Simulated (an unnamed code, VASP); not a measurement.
## Hf2Si in VASP and in the unnamed code

```
Hf Si
1.0
    -3.27535    3.27535    2.58282
     3.27535   -3.27535    2.58282
     3.27535    3.27535   -2.58282
Hf Si
4 2
Direct
  0.84351 0.65649 0.50000
  0.34351 0.84351 0.18703
  0.15649 0.34351 0.50000
  0.65649 0.15649 0.81297
  0.75000 0.75000 0.00000
  0.25000 0.25000 0.00000
```

Alike in both runs: task single point; functional PBEsol; k mesh 10 × 10 × 10; occupations methfessel-paxton of order 1, width 0.02 eV; no spin polarisation.

|  | VASP | unnamed code |
| --- | --- | --- |
| version | VASP 6.6.1 | unnamed code |
| potentials or method | VASP PAW PBE potentials, release 64 (Hf_pv, Si) | scalar-relativistic, plane waves, PAW |
| plane-wave cutoff (eV) | 520 | 420 |
| valence electrons in the cell | 48 | 112 |

|  | VASP | unnamed code | unnamed code less VASP |
| --- | --- | --- | --- |
| gap on the k mesh at the Fermi level (eV) | none | none | - |
| pressure (GPa) | -2.6 | -2.4 | +0.19 |
| traceless stress, the component that is largest in VASP (GPa) | 0.19 | 0.21 | +0.025 |
| rms of the force components (eV/Å) | 0.019 | 0.024 | +0.0050 |

VASP's potentials were made for PBE, not for PBEsol. Atom by atom the forces differ by 0.005 eV/Å (rms over components). A gap of «none» marks a metal or a gap that the smearing closes. The functional is the same, so the differences come from potentials, cutoffs and numerics. VASP's potentials hold 48 valence electrons a cell and the unnamed code's 112, so a difference there can come from the potentials and not from the codes.

Neither program's run includes spin-orbit coupling.

How long it took:

|  | VASP | unnamed code |
| --- | --- | --- |
| wall time | not given | 50 s |
| run on | 1 core | 1 thread |
| processor | AMD EPYC 7R43 (Zen 3) | Intel Xeon at 2.7 GHz |
| launch command | `mpirun -np 1 vasp_std > vasp.out` | `dft run input.yaml --threads 1 --pin off --max-ram 2560MiB --backend cpu --events-out ev --progress --plain --runs-dir out` |

Each time is that of a single run on a host shared with other jobs, which can slow it. A run may also have computed things that aren't shown. The unnamed code was a development build. These times show the scale of the cost.
